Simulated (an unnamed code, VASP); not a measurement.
Sb in VASP and in the unnamed code

```
CELL_PARAMETERS angstrom
3.18364 0.00000 0.00000
0.00000 4.43279 0.00000
-0.03968 0.00000 4.49226
ATOMIC_POSITIONS crystal
Sb 0.01139 0.25000 0.24117
Sb 0.98861 0.75000 0.75883
```

Alike in both runs: task single point; functional PBE0; k mesh 4 × 4 × 4; occupations fermi-dirac, width 0.05 eV; no spin polarisation.

```csv
,VASP,unnamed code
version,VASP 6.6.1,unnamed code
potentials or method,"VASP PAW PBE potentials, release 64 (Sb)",unnamed-code PAW
plane-wave cutoff (eV),520,420
valence electrons in the cell,10,30
```

The unnamed code gave:

```
gap on the k mesh at the Fermi level (eV)                     : none
pressure (GPa)                                                : -5.0
traceless stress, the component that is largest in VASP (GPa) : 5.43
rms of the force components (eV/Å)                            : 0.174
```

Estimate VASP's values.

gap on the k mesh at the Fermi level (eV): none; pressure (GPa): -6.0; traceless stress, the component that is largest in VASP (GPa): 5.63; rms of the force components (eV/Å): 0.184.

Atom by atom the forces differ by 0.010 eV/Å (rms over components). A gap of «none» marks a metal or a gap that the smearing closes. VASP's potentials hold 10 valence electrons a cell and the unnamed code's 30, so a difference there can come from the potentials and not from the codes.

The k mesh is coarse, so the values compare programs but aren't converged. Neither program's run includes spin-orbit coupling.

Time and hardware:

|  | VASP | unnamed code |
| --- | --- | --- |
| wall time | not given | 226 s |
| run on | 1 core | 2 threads |
| processor | Intel Xeon 8259CL | Intel Xeon at 2.5 GHz (Skylake/Cascade Lake) |
| launch command | `mpirun -np 1 vasp_std > vasp.out` | `dft run input.yaml --threads 2 --pin off --max-ram 5632MiB --backend cpu --events-out ev --progress --plain --runs-dir out` |

Each time is that of a single run on a host shared with other jobs, which can slow it. A run may also have computed things that aren't shown. The unnamed code was a development build.
